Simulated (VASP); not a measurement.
SnSe, 2 atoms in the cell. The structure is tetragonal, space group I4/mmm (No. 139). Conventional cell: a = 4.257 Å, b = 4.257 Å, c = 6.140 Å, α = 90.00°, β = 90.00°, γ = 90.00°. Within 4.0 Å of Sn (site symmetry 4/mmm) lie 6 Se at 3.01 to 3.07 Å. Se (site symmetry 4/mmm) has 6 Sn at 3.01 to 3.07 Å within 4.0 Å.  This cell differs from its parent crystal: zz strain of +2 %.

* Program: VASP 6.6.1
* Task: electric field gradients
* Functional: PBEsol
* Potentials or basis: VASP PAW PBE potentials, release 64 (Sn_d, Se)
* Cutoff: 400 eV
* k mesh: 7 × 7 × 7
* Occupations: fermi-dirac, width 0.01 eV
* Spin: no spin polarisation
* Dipole correction: no
* Further INCAR settings: ALGO = Normal; EDIFF = 1e-08; NBANDS = 17

Potentials or basis: VASP PAW PBE potentials, release 64 (Sn_d, Se).

The run is started by

```sh
$ cat potpaw_PBE.64/Sn_d/POTCAR potpaw_PBE.64/Se/POTCAR > POTCAR
$ mpirun -np 1 vasp_std > vasp.out
```

Hardware: 1 thread of Intel Xeon 8259CL, on a shared host.

Task: Estimate the wall time of this run.

Result: It took 52 s on 1 thread of Intel Xeon 8259CL, with other jobs on the host, peak memory 0.17 GiB. Counts: scf iterations 16, k points 40.
